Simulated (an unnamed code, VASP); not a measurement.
**MgO in VASP and in the unnamed code**

```
Mg O
1.0
     4.25385    0.00000    0.00000
     0.00000   -4.25385    0.00000
     0.00000    0.00000   -4.25385
Mg O
4 4
Direct
  0.99655 0.00089 0.98805
  0.51416 0.49663 0.02213
  0.51557 0.01428 0.47005
  0.96830 0.51643 0.54549
  0.54200 0.00423 0.99366
  0.00862 0.48668 0.99919
  0.98737 0.00600 0.48887
  0.46743 0.47486 0.49256
```

Change from the starting cell: all atoms moved at random (sigma 0.1 Å a component).

Alike in both runs: task single point; functional PBE; k mesh 6 × 6 × 6; occupations gaussian, width 0.05 eV; no spin polarisation.

|  | VASP | unnamed code |
| --- | --- | --- |
| version | VASP 6.6.1 | unnamed code |
| potentials or method | VASP PAW PBE potentials, release 64 (Mg, O) | scalar-relativistic, plane waves, PAW |
| plane-wave cutoff (eV) | 520 | 420 |
| valence electrons in the cell | 32 | 64 |

|  | VASP | unnamed code | unnamed code less VASP |
| --- | --- | --- | --- |
| gap on the k mesh at the Fermi level (eV) | 4.31 | 4.32 | +0.018 |
| least direct gap on the mesh (eV) | 4.31 | 4.32 | +0.018 |
| pressure (GPa) | 3.4 | 4.1 | +0.67 |
| traceless stress, the component that is largest in VASP (GPa) | 1.76 | 1.74 | -0.021 |
| rms of the force components (eV/Å) | 0.901 | 0.891 | -0.0099 |

Atom by atom the forces differ by 0.010 eV/Å (rms over components). VASP's potentials hold 32 valence electrons a cell and the unnamed code's 64, so a difference there can come from the potentials and not from the codes.

Run times:

|  | VASP | unnamed code |
| --- | --- | --- |
| wall time | not given | 12 s |
| run on | 1 core | 2 threads |
| processor | Intel Xeon Platinum 8259CL (Skylake/Cascade Lake) | virtual AMD Turin (Zen 5) |
| launch command | `mpirun -np 1 vasp_std > vasp.out` | `dft run input.yaml --threads 2 --pin off --max-ram 5120MiB --backend cpu --events-out ev --progress --plain --runs-dir out` |

Each run was timed once on a shared host, so it is rough. A run may also have computed things that aren't shown. The unnamed code was a development build. These times show the scale of the cost.
